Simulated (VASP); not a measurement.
Input of a VASP 6.6.1 run:

The input INCAR:

```
ALGO = Normal
EDIFF = 1E-8
ENCUT = 500
GGA = PE
GGA_COMPAT = F
IBRION = 8
ISIF = 2
ISMEAR = -1
LASPH = T
LCHARG = F
LREAL = F
LWAVE = F
NBANDS = 16
NELM = 120
NSW = 1
PREC = Accurate
SIGMA = 0.1
```

File KPOINTS:

```
k-points
0
Gamma
  6 6 6
```

The input POSCAR:

```
InAs
1.0
    0.0000000000      3.0535620000      3.0535620000
    3.0535620000      0.0000000000      3.0535620000
    3.0535620000      3.0535620000      0.0000000000
In As
1 1
Direct
    0.7500000000      0.7500000000      0.7500000000
    0.0000000000      0.0000000000      0.0000000000
```

Potentials or basis: VASP PAW PBE potentials, release 64 (In_d, As).

The run is started by

```console
$ cat potpaw_PBE.64/In_d/POTCAR potpaw_PBE.64/As/POTCAR > POTCAR
$ mpirun -np 1 vasp_std > vasp.out
```

(1) What does it give for the highest phonon frequency at Γ, LO-TO splitting left out?

## Answers

(1) 209 cm⁻¹.

Caveat: the cell stands under pressure or tension, which shifts response properties.

Cost: the PBE phonon run behind this took 2.1 min of wall time on one MPI rank of Intel Xeon 8481C. The host was shared with other jobs.
